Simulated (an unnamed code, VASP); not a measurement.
# One calculation of Hf2N, two programs

The input INCAR:

```
SYSTEM = Hf2N
ALGO     = Fast           ! electronic algorithm
EDIFF    = 1E-7           ! SCF threshold, eV
ENCUT    = 520            ! plane-wave cutoff, eV
GGA      = PS             ! functional
ISIF     = 2              ! what is computed and relaxed
ISMEAR   = 0              ! smearing method
LASPH    = .TRUE.         ! aspherical terms in the spheres
LCHARG   = .FALSE.        ! write CHGCAR
LREAL    = .FALSE.        ! projectors in reciprocal space
LWAVE    = .FALSE.        ! write WAVECAR
NBANDS   = 34             ! bands
NELM     = 60             ! most SCF steps
PREC     = Accurate       ! precision mode
SIGMA    = 0.15           ! smearing width, eV
```

File KPOINTS:

```
k-points
0
G
  10 10 14
  0 0 0
```

Contents of POSCAR:

```
Hf2N
1.0
    5.2955389254      0.0000000000      0.0000000000
    0.0000000000      4.5012080866      0.0000000000
    0.0000000000      0.0000000000      3.2274489825
Hf N
4 2
Direct
    0.2954633019      0.2954633019      0.0000000000
    0.7045366981      0.7045366981      0.0000000000
    0.7954633019      0.2045366981      0.5000000000
    0.2045366981      0.7954633019      0.5000000000
    0.0000000000      0.0000000000      0.0000000000
    0.5000000000      0.5000000000      0.5000000000
```

Input for the unnamed code:

```yaml
crystal:
  lattice:
    - [5.2955389254, 0.0, 0.0]
    - [0.0, 4.5012080866, 0.0]
    - [0.0, 0.0, 3.2274489825]
  atoms:
    - { symbol: Hf, position: [0.2954633019, 0.2954633019, 0.0] }
    - { symbol: Hf, position: [0.7045366981, 0.7045366981, 0.0] }
    - { symbol: Hf, position: [0.7954633019, 0.2045366981, 0.5] }
    - { symbol: Hf, position: [0.2045366981, 0.7954633019, 0.5] }
    - { symbol: "N", position: [0.0, 0.0, 0.0] }
    - { symbol: "N", position: [0.5, 0.5, 0.5] }
basis:
  ecutwfc: 420
kpoints:
  mp_grid: { grid: [10, 10, 14] }
hamiltonian:
  xc: pbesol
scf:
  occupations: { method: gaussian, width: 0.15 }
output:
  forces: true
  stress: true
  eigenvalues: true
```

Change from the starting cell: strain -0.1500 x Voigt [0, 1, 0, 0, 0, 0], atoms carried along.

Alike in both runs: task single point; functional PBEsol; k mesh 10 × 10 × 14; occupations gaussian, width 0.15 eV; no spin polarisation.

|  | VASP | unnamed code |
| --- | --- | --- |
| version | VASP 6.6.1 | unnamed code |
| potentials or method | VASP PAW PBE potentials, release 64 (Hf_pv, N) | scalar-relativistic, plane waves, PAW |
| plane-wave cutoff (eV) | 520 | 420 |
| valence electrons in the cell | 50 | 114 |

```tsv
	VASP	unnamed code	unnamed code less VASP
gap on the k mesh at the Fermi level (eV)	none	none	-
pressure (GPa)	45.0	45.6	+0.64
traceless stress, the component that is largest in VASP (GPa)	25.28	25.21	-0.075
rms of the force components (eV/Å)	0.338	0.338	+0.0001
```

VASP's potentials were made for PBE, not for PBEsol. Atom by atom the forces differ by 0.009 eV/Å (rms over components). A gap of «none» marks a metal or a gap that the smearing closes. Both programs put the cell under a high pressure, so it lies far from rest at this level. With one functional, cell and mesh, what is left measures potentials, basis and numerics. VASP's potentials hold 50 valence electrons a cell and the unnamed code's 114, so a difference there can come from the potentials and not from the codes.

Neither program's run includes spin-orbit coupling.

Cost of the runs:

|  | unnamed code | VASP |
| --- | --- | --- |
| wall time | 23 s | not given |
| run on | 1 thread | 1 core |
| processor | AMD EPYC 9R45 (Zen 5) | AMD EPYC 9755 |
| launch command | `dft run input.yaml --threads 1 --pin off --max-ram 2560MiB --backend cpu --events-out ev --progress --plain --runs-dir out` | `mpirun -np 1 vasp_std > vasp.out` |

Each time is that of a single run on a host shared with other jobs, which can slow it. A run may also have computed things that aren't shown. The unnamed code was a development build.
